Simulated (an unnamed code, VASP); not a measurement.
## ScB2Sb3: VASP beside the unnamed code

```xyz
6
Lattice="3.1339 1.8094 4.6503 -3.1339 1.8094 4.6503 0.0000 -3.6187 4.6503" Properties=species:S:1:pos:R:3 pbc="T T T"
Sc    0.0000    0.0000    0.0000
B     0.0000    0.0000    4.0795
B     0.0000    0.0000    9.8716
Sb   -1.5669    0.9047    2.3252
Sb    0.0000   -1.8094    2.3252
Sb    1.5669    0.9047    2.3252
```

Change from the starting cell: species swapped into the Ho2AlFe3 type (R-3m, No. 166).

Alike in both runs: functional PBE; k mesh 6 × 6 × 6; occupations gaussian, width 0.1 eV; no spin polarisation.

The unnamed code relaxed the structure, and its values are those at the end. VASP's run is a single point on that final structure, the one shown.

|  | VASP | unnamed code |
| --- | --- | --- |
| version | VASP 6.6.1 | unnamed code |
| potentials or method | VASP PAW PBE potentials, release 64 (Sc_sv, B, Sb) | scalar-relativistic, plane waves, PAW |
| plane-wave cutoff (eV) | 520 | 420 |
| valence electrons in the cell | 32 | 62 |

The unnamed code gave:

| Item | Value |
| --- | --- |
| gap on the k mesh at the Fermi level (eV) | none |
| pressure (GPa) | 0.2 |
| rms of the force components (eV/Å) | 0.009 |

**Question.** What did VASP give for the same quantities?

**Answer.** gap on the k mesh at the Fermi level (eV): none; pressure (GPa): 0.3; rms of the force components (eV/Å): 0.017.

A gap of «none» marks a metal or a gap that the smearing closes. The functional is the same, so the differences come from potentials, cutoffs and numerics. VASP's potentials hold 32 valence electrons a cell and the unnamed code's 62, so a difference there can come from the potentials and not from the codes.

Spin-orbit coupling is off throughout.

Run times:

|  | VASP | unnamed code |
| --- | --- | --- |
| wall time | not given | 97 s |
| run on | 1 core | 1 thread |
| processor | virtual AMD Turin | Intel Xeon at 2.7 GHz |
| launch command | `mpirun -np 1 vasp_std > vasp.out` | `dft run input.yaml --threads 1 --pin off --max-ram 2560MiB --backend cpu --events-out ev --progress --plain --runs-dir out` |

Each run was timed once on a shared host, so it is rough. The unnamed code's time covers its whole relaxation, of 11 steps. The unnamed code was a development build.
